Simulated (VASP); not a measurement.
# Pd (P6_3/mmc) in VASP: single point with r2SCAN

Aim: the single point of Pd with r2SCAN.

All numbers are computed with VASP 6.6.1; they aren't measurements. Logs are shortened: lines on timing, memory, paths and dates and some standing lists are left out, and cuts for length are marked.

## 1. The cell of the first run

Symmetry: P6_3/mmc, No. 194, hexagonal system. Conventional cell: a = 2.755 Å, b = 2.755 Å, c = 4.576 Å, α = 90.00°, β = 90.00°, γ = 120.00°. Within 3.6 Å of Pd (site symmetry -6m2) lie 12 Pd at 2.75 to 2.79 Å.

This isn't the form of Pd at room conditions, which is fcc.

## 2. Single point, r2SCAN

POSCAR

```
Pd
1.0
    2.7547469917      0.0000000000      0.0000000000
   -1.3773734958      2.3856808758      0.0000000000
    0.0000000000      0.0000000000      4.5760650687
Pd
2
Direct
    0.3333333333      0.6666666667      0.2500000000
    0.6666666667      0.3333333333      0.7500000000
```

INCAR.step1

```
PREC = Accurate
ENCUT = 550
ISMEAR = -1
SIGMA = 0.1
LREAL = F
LASPH = T
NELM = 120
NBANDS = 17
GGA = PE
ALGO = Normal
EDIFF = 1E-5
LWAVE = T
LCHARG = F
GGA_COMPAT = F
```

INCAR.step2

```
PREC = Accurate
ENCUT = 550
EDIFF = 1E-6
ISMEAR = -1
SIGMA = 0.1
LREAL = F
LASPH = T
NELM = 120
ALGO = Normal
ISIF = 2
LWAVE = F
LCHARG = F
METAGGA = R2SCAN
LMIXTAU = T
NBANDS = 17
ISTART = 1
GGA_COMPAT = F
```

KPOINTS

```
regular mesh
0
Gamma
  11 11 6
```

Potentials or basis: VASP PAW PBE potentials, release 64 (Pd).

Launch:

```console
$ cat potpaw_PBE.64/Pd/POTCAR > POTCAR
$ cp INCAR.step1 INCAR
$ mpirun -np 1 vasp_std > vasp.out
$ cp INCAR.step2 INCAR
$ mpirun -np 1 vasp_std > vasp.out
```

OUTCAR:

```text
PREC = Accurate
   ENCUT = 550
   EDIFF = 1E-6
   ISMEAR = -1
   LREAL = F
   LASPH = T
   NELM = 120
   ISIF = 2
   METAGGA = R2SCAN
   ISTART = 1

 ion  position               nearest neighbor table
   1  0.333  0.667  0.250-   2 2.79   2 2.79   2 2.79   2 2.79   2 2.79   2 2.79
   2  0.667  0.333  0.750-   1 2.79   1 2.79   1 2.79   1 2.79   1 2.79   1 2.79

  LATTYP: Found a hexagonal cell.
 ALAT       =     2.7547469917
 C/A-ratio  =     1.6611562087

  Lattice vectors:

 A1 = (   2.7547469917,   0.0000000000,   0.0000000000)
 A2 = (  -1.3773734958,   2.3856808758,   0.0000000000)
 A3 = (   0.0000000000,   0.0000000000,   4.5760650687)

Analysis of symmetry for initial positions (statically):
=====================================================================
 Subroutine PRICEL returns:
 Original cell was already a primitive cell.

 Routine SETGRP: Setting up the symmetry group for a
 hexagonal supercell.

 Subroutine GETGRP returns: Found 24 space group operations
 (whereof 12 operations were pure point group operations)
 out of a pool of 24 trial point group operations.

The static configuration has the point symmetry D_3d.
 The point group associated with its full space group is D_6h.

Analysis of symmetry for dynamics (positions and initial velocities):
=====================================================================
 Subroutine PRICEL returns:
 Original cell was already a primitive cell.

 Routine SETGRP: Setting up the symmetry group for a
 hexagonal supercell.

 Subroutine GETGRP returns: Found 24 space group operations
 (whereof 12 operations were pure point group operations)
 out of a pool of 24 trial point group operations.

The dynamic configuration has the point symmetry D_3d.
 The point group associated with its full space group is D_6h.

 Subroutine INISYM returns: Found 24 space group operations
 (whereof 12 operations are pure point group operations),
 and found     1 'primitive' translations

----------------------------------------------------------------------------------------

                                     Primitive cell

  volume of cell :      30.0737

  direct lattice vectors                    reciprocal lattice vectors
     2.754746992  0.000000000  0.000000000     0.363009744  0.209583773  0.000000000
    -1.377373496  2.385680876  0.000000000     0.000000000  0.419167547  0.000000000
     0.000000000  0.000000000  4.576065069     0.000000000  0.000000000  0.218528361

  length of vectors
     2.754746992  2.754746992  4.576065069     0.419167547  0.419167547  0.218528361

  position of ions in fractional coordinates (direct lattice)
     0.333333333  0.666666667  0.250000000
     0.666666667  0.333333333  0.750000000

  ion indices of the primitive-cell ions
   primitive index   ion index
                 1           1
                 2           2

----------------------------------------------------------------------------------------

 KPOINTS: regular mesh

Automatic generation of k-mesh.
 Grid dimensions read from file:
 generate k-points for:   11   11    6

 Generating k-lattice:

  Cartesian coordinates                     Fractional coordinates (reciprocal lattice)
     0.033000886  0.019053070  0.000000000     0.090909091  0.000000000  0.000000000
     0.000000000  0.038106141  0.000000000     0.000000000  0.090909091  0.000000000
     0.000000000  0.000000000  0.036421394     0.000000000  0.000000000  0.166666667

  Length of vectors
     0.038106141  0.038106141  0.036421394

  Shift w.r.t. Gamma in fractional coordinates (k-lattice)
     0.000000000  0.000000000  0.000000000

 Subroutine IBZKPT returns following result:
 ===========================================

 Found     64 irreducible k-points:

 Following reciprocal coordinates:
            Coordinates               Weight
  0.000000  0.000000  0.000000      1.000000
  0.090909  0.000000  0.000000      6.000000
  0.181818  0.000000  0.000000      6.000000
  0.272727  0.000000  0.000000      6.000000
  0.363636  0.000000  0.000000      6.000000
  0.454545 -0.000000  0.000000      6.000000
[... 16 lines left out ...]
  0.090909  0.090909  0.166667     12.000000
  0.181818  0.090909  0.166667     24.000000
 [... further k-points ...]
   k-points           NKPTS =     64   k-points in BZ     NKDIM =     64   number of bands    NBANDS=     17
   number of dos      NEDOS =    301   number of ions     NIONS =      2
   total plane-waves  NPLWV =  20736
   dimension x,y,z NGX =    24 NGY =   24 NGZ =   36
   dimension x,y,z NGXF=    48 NGYF=   48 NGZF=   72
   ions per type =               2
   NGX,Y,Z   is equivalent  to a cutoff of  14.48, 14.48, 13.08 a.u.
   NGXF,Y,Z  is equivalent  to a cutoff of  28.97, 28.97, 26.16 a.u.
 SYSTEM =  unknown system
   PREC   = accura    normal or accurate (medium, high low for compatibility)
   ISTART =      1    job   : 0-new  1-cont  2-samecut
   ICHARG =      0    charge: 1-file 2-atom 10-const
   ISPIN  =      1    spin polarized calculation?
   LNONCOLLINEAR =      F non collinear calculations
   LSORBIT =      F    spin-orbit coupling
   LASPH  =      T    aspherical Exc in radial PAW
   ENCUT  =  550.0 eV  40.42 Ry    6.36 a.u.   5.27  5.27  8.75*2*pi/ulx,y,z
   NELM   =    120;   NELMIN=  2; NELMDL=  0     # of ELM steps
   EDIFF  = 0.1E-05   stopping-criterion for ELM
   LREAL  =      F    real-space projection
   EDIFFG = 0.1E-04   stopping-criterion for IOM
   NSW    =      0    number of steps for IOM
   IBRION =     -1    ionic relax: 0-MD 1-quasi-New 2-CG
   NFREE  =      0    steps in history (QN), initial steepest desc. (CG)
   ISIF   =      2    stress and relaxation
   ISYM   =      2    0-nonsym 1-usesym 2-fastsym
   POTIM  = 0.5000    time-step for ionic-motion
   TEBEG  =    0.0;   TEEND  =   0.0 temperature during run
   PSTRESS=    0.0 pullay stress
   NELECT =      20.0000    total number of electrons
   NUPDOWN=      -1.0000    fix difference up-down
   EMIN   =  10.00;   EMAX   =-10.00  energy-range for DOS
   EFERMI =   0.00;   METHOD = LEGACY
   ISMEAR =    -1;   SIGMA  =   0.10  broadening in eV -4-tet -1-fermi 0-gaus
   EFERMI_NEDOS =   21; number of points for ismear=-14 and -15
   IALGO  =     38    algorithm
   IMIX   =      4    mixing-type and parameters
     AMIX     =   0.40;   BMIX     =  1.00
     AMIX_MAG =   1.60;   BMIX_MAG =  1.00
  volume/ion in A,a.u.               =      15.04       101.47
  Fermi-wavevector in a.u.,A,eV,Ry     =   1.428969  2.700359 27.782441  2.041952
  Thomas-Fermi vector in A             =   2.548973
   LORBIT       =      0    0 simple, 1 ext, 2 COOP (PROOUT), +10 PAW based schemes
   METAGGA = R2SCAN    functional components
   LHFCALC =     F    Hartree Fock is set to
   AEXX    =    0.0000 exact exchange contribution
   IVDW    =     0    specifies the selected vdW correction
   LEPSILON=     F    determine dielectric tensor
   LRPA    =     F    only Hartree local field effects (RPA)
 non-spin polarized calculation
  energy-cutoff  :      550.00
  volume of cell :       30.07
 maximum number of plane-waves:       896
 NGX is ok and might be reduce to    24

 number of electron      19.9999996 magnetization

 Free energy of the ion-electron system (eV)
  ---------------------------------------------------
  ext. energy  EPLUGINS =         0.00000000
  ---------------------------------------------------
  free energy    TOTEN  =       -45.88383316 eV

  energy without entropy =      -45.74491506  energy(sigma->0) =      -45.81437411

 E-fermi :   9.3263     XC(G=0): -13.9864

 val. band max:        9.3259474521   @ k =   0.2727   0.1818   0.5000
 cond. band min:       9.3289104274   @ k =   0.2727   0.2727   0.1667
 fundamental gap:      0.0029629753
 Fermi energy:         9.3263292676

 k-point     1 :       0.0000    0.0000    0.0000
  band No.  band energies     occupation
      1       2.2541      2.00000
      2       4.0110      2.00000
      3       6.3666      2.00000
      4       6.5539      2.00000
      5       6.5539      2.00000
      6       6.9095      2.00000
[... 9 lines left out ...]
     16      29.7792      0.00000
     17      32.4661      0.00000

 k-point     2 :       0.0909    0.0000    0.0000
  band No.  band energies     occupation
      1       2.5279      2.00000
      2       4.2013      2.00000
      3       6.1952      2.00000
      4       6.6914      2.00000
      5       6.7364      2.00000
      6       6.8377      2.00000
[... 9 lines left out ...]
     16      29.3629      0.00000
     17      30.8230      0.00000

 k-point     3 :       0.1818    0.0000    0.0000
  band No.  band energies     occupation
      1       3.2703      2.00000
      2       4.6083      2.00000
      3       5.9468      2.00000
      4       6.5325      2.00000
      5       6.5781      2.00000
      6       7.1761      2.00000
[... 9 lines left out ...]
     16      29.0995      0.00000
     17      29.6136      0.00000

 k-point     4 :       0.2727    0.0000    0.0000
  band No.  band energies     occupation
      1       4.1219      2.00000
      2       4.6747      2.00000
      3       5.6229      2.00000
      4       6.1582      2.00000
      5       6.5605      2.00000
      6       6.9056      2.00000
[... 9 lines left out ...]
     16      27.4458      0.00000
     17      28.9902      0.00000
[... 343 lines left out ...]
      1       4.1391      2.00000
      2       4.2189      2.00000
      3       5.1327      2.00000
      4       5.9705      2.00000
      5       6.6783      2.00000
      6       7.2435      2.00000
[... 9 lines left out ...]
     16      23.9534      0.00000
     17      25.0798      0.00000

 k-point    23 :       0.0909    0.0909    0.1667
  band No.  band energies     occupation
      1       3.2623      2.00000
      2       4.6022      2.00000
      3       5.9899      2.00000
      4       6.4072      2.00000
      5       6.5463      2.00000
      6       6.9264      2.00000
[... 9 lines left out ...]
     16      29.1500      0.00000
     17      29.3847      0.00000

 k-point    24 :       0.1818    0.0909    0.1667
  band No.  band energies     occupation
      1       4.0460      2.00000
      2       4.9623      2.00000
      3       5.7275      2.00000
      4       5.9343      2.00000
      5       6.3936      2.00000
      6       6.8751      2.00000
[... 9 lines left out ...]
     16      27.7191      0.00000
     17      29.0548      0.00000

 [... further k-points ...]

------------------------ aborting loop because EDIFF is reached ----------------------------------------

  FORCE on cell =-STRESS in cart. coord.  units (eV):
  Direction    XX          YY          ZZ          XY          YZ          ZX
  --------------------------------------------------------------------------------------
  -------------------------------------------------------------------------------------
  Total        0.0873225      0.0873225      0.1009500      0.0000000     -0.0000000      0.0000000
  in kB        4.6521172      4.6521172      5.3781229      0.0000000     -0.0000000      0.0000000
  external PRESSURE =       4.8941191 kB  Pullay stress =       0.0000000 kB

 VOLUME and BASIS-vectors are now :
 -----------------------------------------------------------------------------
  energy-cutoff  :      550.00
  volume of cell :       30.07
      direct lattice vectors                 reciprocal lattice vectors
     2.754746992  0.000000000  0.000000000     0.363009744  0.209583773  0.000000000
    -1.377373496  2.385680876  0.000000000     0.000000000  0.419167547  0.000000000
     0.000000000  0.000000000  4.576065069     0.000000000  0.000000000  0.218528361

 POSITION                                       TOTAL-FORCE (eV/Angst)
 -----------------------------------------------------------------------------------
     -0.00000      1.59045      1.14402        -0.000000     -0.000000      0.000000
      1.37737      0.79523      3.43205         0.000000      0.000000      0.000000
 -----------------------------------------------------------------------------------
    total drift:                               -0.000000      0.000000     -0.000000

  FREE ENERGIE OF THE ION-ELECTRON SYSTEM (eV)
  ---------------------------------------------------
  free  energy   TOTEN  =       -45.8838331613 eV

  energy  without entropy=      -45.7449150586  energy(sigma->0) =      -45.81437411
```

Run time: 52 s. Hardware: 1 thread of Intel Xeon 8481C, shared host; peak memory 0.18 GiB.

Results:

```yaml
Free_energy: -45.8838 eV
Pressure: 0.5 GPa
Band_gap_on_the_k_mesh: zero (bands 10 and 11 overlap by 0.88 eV)
```

Caveat: the PAW data sets were made with another functional, which shifts forces and pressure a little.
